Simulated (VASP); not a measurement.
A run of VASP 6.6.1 is set up as follows.

File POSCAR:

```
Ti
1.0
    2.9500000000      0.0000000000      0.0000000000
   -1.4750000000      2.5547749412      0.0000000000
    0.0000000000      0.0000000000      4.6800000000
Ti
2
Direct
    0.6666666667      0.3333333333      0.7500000000
    0.3333333333      0.6666666667      0.2500000000
```

File INCAR.step1:

```
PREC = Accurate
ENCUT = 520
EDIFF = 1E-5
ISMEAR = -1
SIGMA = 0.05
LREAL = False
LASPH = True
NELM = 60
ALGO = Normal
ISIF = 2
LWAVE = True
LCHARG = False
GGA = PE
NBANDS = 19
```

INCAR.step2

```
PREC = Accurate
ENCUT = 520
EDIFF = 1E-7
ISMEAR = -1
SIGMA = 0.05
LREAL = False
LASPH = True
NELM = 60
ALGO = Normal
ISIF = 2
LWAVE = False
LCHARG = False
GGA = B3
LHFCALC = True
AEXX = 0.2
AGGAX = 0.72
AGGAC = 0.81
ALDAC = 0.19
PRECFOCK = Normal
ISTART = 1
NBANDS = 19
```

KPOINTS

```
regular mesh
0
Gamma
  5 5 3
```

Potentials or basis: VASP PAW PBE potentials, release 64 (Ti_sv).

Launch:

```sh
$ cat potpaw_PBE.64/Ti_sv/POTCAR > POTCAR
$ cp INCAR.step1 INCAR
$ mpirun -np 1 vasp_std > vasp.out
$ cp INCAR.step2 INCAR
$ mpirun -np 1 vasp_std > vasp.out
```

Predict the band gap on the k mesh.

zero (bands 12 and 13 overlap by 1.56 eV).

What does it give for the pressure?

-2.2 GPa.

Stress tensor (GPa, compression positive):
```
-1.75  0.00  0.00
 0.00 -1.75  0.00
 0.00  0.00 -3.01
```

Caveat: the k points lie up to 0.49 Å⁻¹ apart, too coarse for converged energies and pressures of a metal; the PAW data sets were made with another functional, which shifts forces and pressure a little.

Time and hardware: the B3LYP single point behind this (2 atoms in its input) took 38 min on one MPI rank of Intel Xeon 8259CL. The host was shared with other jobs, which can slow a run.
